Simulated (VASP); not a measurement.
# K (Im-3m) in VASP: settings compared

The runs below take K through single point, with PBE, BLYP.

Everything below comes from runs of VASP 6.6.1. Logs are shortened: lines on timing, memory, paths and dates and some standing lists are left out, and cuts for length are marked.

### Step 1. The cell of the first run

The structure is cubic, space group Im-3m (No. 229). Conventional cell: a = 5.236 Å, b = 5.236 Å, c = 5.236 Å, α = 90.00°, β = 90.00°, γ = 90.00°.

### Step 2. Single point, PBE

Input file INCAR:

```
SYSTEM = K
  ALGO = Normal
  EDIFF = 1E-6
  ENCUT = 500
  GGA = PE
  GGA_COMPAT = .False.
  ISIF = 2
  ISMEAR = 0
  LASPH = .True.
  LCHARG = .False.
  LREAL = .False.
  LWAVE = .False.
  NBANDS = 10
  NELM = 120
  PREC = Accurate
  SIGMA = 0.13605693122994
```

Input file KPOINTS:

```
k-points
0
Gamma
  6 6 6
  0 0 0
```

Input file POSCAR:

```
K
1.0
   -2.6180000000      2.6180000000      2.6180000000
    2.6180000000     -2.6180000000      2.6180000000
    2.6180000000      2.6180000000     -2.6180000000
K
1
Direct
    0.0000000000      0.0000000000      0.0000000000
```

Potentials or basis: VASP PAW PBE potentials, release 64 (K_sv).

Run with:

```bash
$ cat potpaw_PBE.64/K_sv/POTCAR > POTCAR
$ mpirun -np 1 vasp_std > vasp.out
```

OUTCAR:

```text
SYSTEM = K
   EDIFF = 1E-6
   ENCUT = 500
   GGA = PE
   ISIF = 2
   ISMEAR = 0
   LASPH = .True.
   LREAL = .False.
   NELM = 120
   PREC = Accurate

 ion  position               nearest neighbor table
   1  0.000  0.000  0.000-

  LATTYP: Found a body centered cubic cell.
 ALAT       =     5.2360000000

  Lattice vectors:

 A1 = (  -2.6180000000,   2.6180000000,   2.6180000000)
 A2 = (   2.6180000000,  -2.6180000000,   2.6180000000)
 A3 = (   2.6180000000,   2.6180000000,  -2.6180000000)

Analysis of symmetry for initial positions (statically):
=====================================================================
 Subroutine PRICEL returns:
 Original cell was already a primitive cell.

 Routine SETGRP: Setting up the symmetry group for a
 body centered cubic supercell.

 Subroutine GETGRP returns: Found 48 space group operations
 (whereof 48 operations were pure point group operations)
 out of a pool of 48 trial point group operations.

The static configuration has the point symmetry O_h .

Analysis of symmetry for dynamics (positions and initial velocities):
=====================================================================
 Subroutine PRICEL returns:
 Original cell was already a primitive cell.

 Routine SETGRP: Setting up the symmetry group for a
 body centered cubic supercell.

 Subroutine GETGRP returns: Found 48 space group operations
 (whereof 48 operations were pure point group operations)
 out of a pool of 48 trial point group operations.

The dynamic configuration has the point symmetry O_h .

 Subroutine INISYM returns: Found 48 space group operations
 (whereof 48 operations are pure point group operations),
 and found     1 'primitive' translations

----------------------------------------------------------------------------------------

                                     Primitive cell

  volume of cell :      71.7743

  direct lattice vectors                    reciprocal lattice vectors
    -2.618000000  2.618000000  2.618000000     0.000000000  0.190985485  0.190985485
     2.618000000 -2.618000000  2.618000000     0.190985485  0.000000000  0.190985485
     2.618000000  2.618000000 -2.618000000     0.190985485  0.190985485  0.000000000

  length of vectors
     4.534509014  4.534509014  4.534509014     0.270094263  0.270094263  0.270094263

  position of ions in fractional coordinates (direct lattice)
     0.000000000  0.000000000  0.000000000

  ion indices of the primitive-cell ions
   primitive index   ion index
                 1           1

----------------------------------------------------------------------------------------

 KPOINTS: k-points

Automatic generation of k-mesh.
 Grid dimensions read from file:
 generate k-points for:    6    6    6

 Generating k-lattice:

  Cartesian coordinates                     Fractional coordinates (reciprocal lattice)
     0.000000000  0.031830914  0.031830914     0.166666667  0.000000000  0.000000000
     0.031830914  0.000000000  0.031830914     0.000000000  0.166666667  0.000000000
     0.031830914  0.031830914  0.000000000     0.000000000  0.000000000  0.166666667

  Length of vectors
     0.045015711  0.045015711  0.045015711

  Shift w.r.t. Gamma in fractional coordinates (k-lattice)
     0.000000000  0.000000000  0.000000000

 Subroutine IBZKPT returns following result:
 ===========================================

 Found     16 irreducible k-points:

 Following reciprocal coordinates:
            Coordinates               Weight
  0.000000  0.000000  0.000000      1.000000
  0.166667  0.000000  0.000000     12.000000
  0.333333  0.000000  0.000000     12.000000
  0.500000  0.000000  0.000000      6.000000
  0.166667  0.166667  0.000000     24.000000
  0.333333  0.166667  0.000000     48.000000
[... 8 lines left out ...]
  0.500000  0.500000  0.333333     12.000000
  0.500000  0.500000  0.500000      1.000000
   k-points           NKPTS =     16   k-points in BZ     NKDIM =     16   number of bands    NBANDS=     10
   number of dos      NEDOS =    301   number of ions     NIONS =      1
   total plane-waves  NPLWV =  46656
   dimension x,y,z NGX =    36 NGY =   36 NGZ =   36
   dimension x,y,z NGXF=    72 NGYF=   72 NGZF=   72
   ions per type =               1
   NGX,Y,Z   is equivalent  to a cutoff of  13.20, 13.20, 13.20 a.u.
   NGXF,Y,Z  is equivalent  to a cutoff of  26.40, 26.40, 26.40 a.u.
 SYSTEM =  K
   PREC   = accura    normal or accurate (medium, high low for compatibility)
   ISTART =      0    job   : 0-new  1-cont  2-samecut
   ICHARG =      2    charge: 1-file 2-atom 10-const
   ISPIN  =      1    spin polarized calculation?
   LNONCOLLINEAR =      F non collinear calculations
   LSORBIT =      F    spin-orbit coupling
   LASPH  =      T    aspherical Exc in radial PAW
   ENCUT  =  500.0 eV  36.75 Ry    6.06 a.u.   8.27  8.27  8.27*2*pi/ulx,y,z
   NELM   =    120;   NELMIN=  2; NELMDL= -5     # of ELM steps
   EDIFF  = 0.1E-05   stopping-criterion for ELM
   LREAL  =      F    real-space projection
   EDIFFG = 0.1E-04   stopping-criterion for IOM
   NSW    =      0    number of steps for IOM
   IBRION =     -1    ionic relax: 0-MD 1-quasi-New 2-CG
   NFREE  =      0    steps in history (QN), initial steepest desc. (CG)
   ISIF   =      2    stress and relaxation
   ISYM   =      2    0-nonsym 1-usesym 2-fastsym
   POTIM  = 0.5000    time-step for ionic-motion
   TEBEG  =    0.0;   TEEND  =   0.0 temperature during run
   PSTRESS=    0.0 pullay stress
   NELECT =       9.0000    total number of electrons
   NUPDOWN=      -1.0000    fix difference up-down
   EMIN   =  10.00;   EMAX   =-10.00  energy-range for DOS
   EFERMI =   0.00;   METHOD = LEGACY
   ISMEAR =     0;   SIGMA  =   0.14  broadening in eV -4-tet -1-fermi 0-gaus
   EFERMI_NEDOS =   21; number of points for ismear=-14 and -15
   IALGO  =     38    algorithm
   IMIX   =      4    mixing-type and parameters
     AMIX     =   0.40;   BMIX     =  1.00
     AMIX_MAG =   1.60;   BMIX_MAG =  1.00
  volume/ion in A,a.u.               =      71.77       484.36
  Fermi-wavevector in a.u.,A,eV,Ry     =   0.819406  1.548454  9.135317  0.671427
  Thomas-Fermi vector in A             =   1.930206
   LORBIT       =      0    0 simple, 1 ext, 2 COOP (PROOUT), +10 PAW based schemes
   GGA     = PE    functional components
   LHFCALC =     F    Hartree Fock is set to
   AEXX    =    0.0000 exact exchange contribution
   IVDW    =     0    specifies the selected vdW correction
   LEPSILON=     F    determine dielectric tensor
   LRPA    =     F    only Hartree local field effects (RPA)
 non-spin polarized calculation
 Gauss-broadening in eV      SIGMA  =   0.14
  energy-cutoff  :      500.00
  volume of cell :       71.77
 maximum number of plane-waves:      1878
 NGX is ok and might be reduce to    36

 number of electron       9.0000001 magnetization

 Free energy of the ion-electron system (eV)
  ---------------------------------------------------
  ext. energy  EPLUGINS =         0.00000000
  ---------------------------------------------------
  free energy    TOTEN  =        -1.03634488 eV

  energy without entropy =       -1.01939606  energy(sigma->0) =       -1.02787047

 E-fermi :  -0.0468     XC(G=0):  -5.7102

 val. band max:       -0.3118969769   @ k =   0.1667   0.1667   0.1667
 cond. band min:      -0.0317622939   @ k =   0.3333   0.1667   0.0000
 fundamental gap:      0.2801346830
 Fermi energy:        -0.0468402853

 k-point     1 :       0.0000    0.0000    0.0000
  band No.  band energies     occupation
      1     -32.1818      2.00000
      2     -15.6296      2.00000
      3     -15.6296      2.00000
      4     -15.6296      2.00000
      5      -2.2566      2.00000
      6       4.2530      0.00000
      7       4.2530      0.00000
      8       4.2530      0.00000
      9       5.1783      0.00000
     10       5.1783      0.00000

 k-point     2 :       0.1667    0.0000    0.0000
  band No.  band energies     occupation
      1     -32.1807      2.00000
      2     -15.6482      2.00000
      3     -15.6358      2.00000
      4     -15.6295      2.00000
      5      -1.9080      2.00000
      6       3.6181      0.00000
      7       3.8693      0.00000
      8       4.5347      0.00000
      9       4.9298      0.00000
     10       5.1201      0.00000

 k-point     3 :       0.3333    0.0000    0.0000
  band No.  band energies     occupation
      1     -32.1784      2.00000
      2     -15.6850      2.00000
      3     -15.6481      2.00000
      4     -15.6295      2.00000
      5      -0.9270      2.00000
      6       2.1051      0.00000
      7       3.3231      0.00000
      8       5.0234      0.00000
      9       5.2416      0.00000
     10       5.3468      0.00000

 k-point     4 :       0.5000    0.0000    0.0000
  band No.  band energies     occupation
      1     -32.1772      2.00000
      2     -15.7032      2.00000
      3     -15.6543      2.00000
      4     -15.6295      2.00000
      5       0.3801      0.00001
      6       0.6355      0.00000
      7       3.1082      0.00000
      8       4.8533      0.00000
      9       5.7128      0.00000
     10       5.9544      0.00000
[... 118 lines left out ...]
 k-point    14 :      -0.3333    0.3333    0.3333
  band No.  band energies     occupation
      1     -32.1755      2.00000
      2     -15.6780      2.00000
      3     -15.6687      2.00000
      4     -15.6687      2.00000
      5       0.2292      0.00412
      6       2.1423      0.00000
      7       3.4027      0.00000
      8       3.4027      0.00000
      9       4.0296      0.00000
     10       5.6704      0.00000

 k-point    15 :       0.5000    0.5000    0.3333
  band No.  band energies     occupation
      1     -32.1745      2.00000
      2     -15.6878      2.00000
      3     -15.6756      2.00000
      4     -15.6695      2.00000
      5       1.2246      0.00000
      6       1.4480      0.00000
      7       2.9929      0.00000
      8       3.3885      0.00000
      9       4.1737      0.00000
     10       6.1794      0.00000

 k-point    16 :       0.5000    0.5000    0.5000
  band No.  band energies     occupation
      1     -32.1736      2.00000
      2     -15.6827      2.00000
      3     -15.6827      2.00000
      4     -15.6827      2.00000
      5       1.5954      0.00000
      6       1.5954      0.00000
      7       3.4781      0.00000
      8       3.4781      0.00000
      9       3.4781      0.00000
     10       5.6003      0.00000

------------------------ aborting loop because EDIFF is reached ----------------------------------------

  FORCE on cell =-STRESS in cart. coord.  units (eV):
  Direction    XX          YY          ZZ          XY          YZ          ZX
  --------------------------------------------------------------------------------------
  -------------------------------------------------------------------------------------
  Total        0.0537922      0.0537922      0.0537922      0.0000000      0.0000000     -0.0000000
  in kB        1.2007739      1.2007739      1.2007739      0.0000000      0.0000000     -0.0000000
  external PRESSURE =       1.2007739 kB  Pullay stress =       0.0000000 kB

 VOLUME and BASIS-vectors are now :
 -----------------------------------------------------------------------------
  energy-cutoff  :      500.00
  volume of cell :       71.77
      direct lattice vectors                 reciprocal lattice vectors
    -2.618000000  2.618000000  2.618000000     0.000000000  0.190985485  0.190985485
     2.618000000 -2.618000000  2.618000000     0.190985485  0.000000000  0.190985485
     2.618000000  2.618000000 -2.618000000     0.190985485  0.190985485  0.000000000

 POSITION                                       TOTAL-FORCE (eV/Angst)
 -----------------------------------------------------------------------------------
      0.00000      0.00000      0.00000         0.000000      0.000000     -0.000000
 -----------------------------------------------------------------------------------
    total drift:                               -0.000000     -0.000000      0.000000

  FREE ENERGIE OF THE ION-ELECTRON SYSTEM (eV)
  ---------------------------------------------------
  free  energy   TOTEN  =        -1.0363448845 eV

  energy  without entropy=       -1.0193960636  energy(sigma->0) =       -1.02787047
```

Wall time 9.4 s (1 thread of AMD EPYC 7R13 (Zen 3), shared host); peak memory 0.17 GiB.

What came out:

| Property | Result |
| --- | --- |
| Free energy | -1.0363 eV |
| Pressure | 0.1 GPa |
| Band gap on the k mesh | zero (an odd number of electrons rules out a gap without spin polarisation) |

Levels at points of the mesh, in eV from the Fermi level:
```
           k point  band 1  band 2  band 3  band 4  band 5  band 6  band 7  band 8
(0.00, 0.00, 0.00)  -32.13  -15.58  -15.58  -15.58   -2.21    4.30    4.30    4.30
(0.50, 0.00, 0.00)  -32.13  -15.66  -15.61  -15.58    0.43    0.68    3.16    4.90
(0.50, 0.50, 0.50)  -32.13  -15.64  -15.64  -15.64    1.64    1.64    3.52    3.52
```

### Step 3. Single point, BLYP

Input file INCAR:

```
SYSTEM = K
AGGAC = 1.0
AGGAX = 1.0
ALDAC = 0.0
ALDAX = 1.0
ALGO = Normal
EDIFF = 1E-6
ENCUT = 500
GGA = B5
GGA_COMPAT = .FALSE.
ISIF = 2
ISMEAR = 0
LASPH = .TRUE.
LCHARG = .TRUE.
LELF = .TRUE.
LREAL = .FALSE.
LVHAR = .TRUE.
LWAVE = .FALSE.
NBANDS = 10
NELM = 120
PREC = Accurate
SIGMA = 0.1
```

Input file KPOINTS:

```
k-points
0
G
  6 6 6
  0 0 0
```

POSCAR is that of step 2.

Potentials or basis: VASP PAW PBE potentials, release 64 (K_sv).

Run with:

```bash
$ cat potpaw_PBE.64/K_sv/POTCAR > POTCAR
$ mpirun -np 1 vasp_std > vasp.out
```

Run time: 23 s. Hardware: 1 thread of AMD EPYC 7R13 (Zen 3), shared host; peak memory 0.17 GiB.

Results (log left out):

```yaml
Free_energy: -0.6864 eV
Pressure: 0.2 GPa
Band_gap_on_the_k_mesh: zero (an odd number of electrons rules out a gap without spin polarisation)
```

Levels at points of the mesh, in eV from the Fermi level:
```
           k point  band 1  band 2  band 3  band 4  band 5  band 6  band 7  band 8  band 9
(0.00, 0.00, 0.00)  -32.27  -15.81  -15.81  -15.81   -2.22    4.04    4.04    4.04    4.97
(0.50, 0.00, 0.00)  -32.27  -15.88  -15.83  -15.81    0.36    0.76    3.00    4.61    5.42
(0.50, 0.50, 0.50)  -32.26  -15.86  -15.86  -15.86    1.62    1.62    3.52    3.52    3.52
```

Caveat: the PAW data sets were made with another functional, which shifts forces and pressure a little.

(Continued in part 2 of 2.)

The gap in the log of VASP goes by the Fermi energy; the results here count the filled bands.